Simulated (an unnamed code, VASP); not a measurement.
**F: VASP beside the unnamed code**

```xyz
4
Lattice="2.7500 -1.6400 0.0000 2.7500 1.6400 0.0000 -1.5347 0.0000 7.1164" Properties=species:S:1:pos:R:3 pbc="T T T"
F     4.1645   -0.6002    0.7095
F     0.5682   -0.6002    2.8487
F    -0.1992    0.6002    6.4069
F     3.3971    0.6002    4.2677
```

Alike in both runs: task relaxation of cell and atoms; functional PBE; k mesh 6 × 6 × 3; occupations fermi-dirac, width 0.05 eV; no spin polarisation.

|  | VASP | unnamed code |
| --- | --- | --- |
| version | VASP 6.6.1 | unnamed code |
| potentials or method | VASP PAW PBE potentials, release 64 (F_h) | plane waves (420 eV) with PAW, scalar-relativistic |
| plane-wave cutoff (eV) | 1350 | 420 |
| valence electrons in the cell | 28 | 28 |

```csv
,VASP,unnamed code,unnamed code less VASP
relaxed volume (Å³/atom),16.32,19.47,+3.152
relaxed length of the cell vector where the two differ most in proportion (Å),3.260,3.579,+0.3192
```

One of these differences is far larger than is usual between the two programs; its cause wasn't traced.
